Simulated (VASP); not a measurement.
# ZnCd2SeS2: single point with PBE

ZnCd2SeS2:

```
Zn Cd Se S
1.0
     5.22140    0.00000    0.00000
     0.00000    5.22140    0.00000
     0.00000    0.00000    5.40303
Zn Cd Se S
1 2 1 2
Cartesian
  0.0000 0.0000 2.7015
  0.0000 2.6107 0.0000
  2.6107 0.0000 0.0000
  0.0000 0.0000 0.0000
  2.6107 2.6107 1.4068
  2.6107 2.6107 3.9963
```

The cell was generated, and may not be a known phase.

| Item | Value |
| --- | --- |
| Program | VASP 6.6.1 |
| Task | single point |
| Functional | PBE |
| Potentials or basis | VASP PAW PBE potentials, release 64 (Zn, Cd, Se, S) |
| Cutoff | 500 eV |
| k mesh | 3 × 3 × 2 |
| Occupations | gaussian, width 0.15 eV |
| Spin | no spin polarisation |
| Dipole correction | no |
| Further INCAR settings | ALGO = Normal; EDIFF = 1e-06; NBANDS = 36 |

```
Pressure               : 0.3 GPa
Largest force          : 0.027 eV/Å
Band gap on the k mesh : zero (bands 27 and 28 overlap by 0.54 eV)
```

Forces in eV/Å, atoms in the order of the input:
```
Zn   0.000  0.000  0.000
Cd   0.000  0.000  0.000
Cd   0.000  0.000  0.000
Se   0.000  0.000  0.000
S    0.000  0.000 -0.027
S    0.000  0.000  0.027
```

Stress tensor (GPa, compression positive):
```
0.48 0.00 0.00
0.00 0.48 0.00
0.00 0.00 0.09
```

Levels at points of the mesh, in eV from the Fermi level:
```
           k point  band 23  band 24  band 25  band 26  band 27  band 28  band 29  band 30  band 31  band 32
(0.00, 0.00, 0.00)    -2.06    -2.06    -1.98    -0.82    -0.05    -0.05     0.71     3.72     4.29     4.29
(0.00, 0.00, 0.50)    -1.40    -1.38    -1.38    -1.13    -1.06    -0.58     1.00     1.69     3.26     3.93
```

It took 66 s on 1 thread of AMD EPYC 7R13 (shared host), peak memory 0.26 GiB.

Caveat: the k points lie up to 0.58 Å⁻¹ apart, too coarse for converged energies and pressures of a metal; semilocal functionals underestimate gaps, and a narrow one can read as zero.
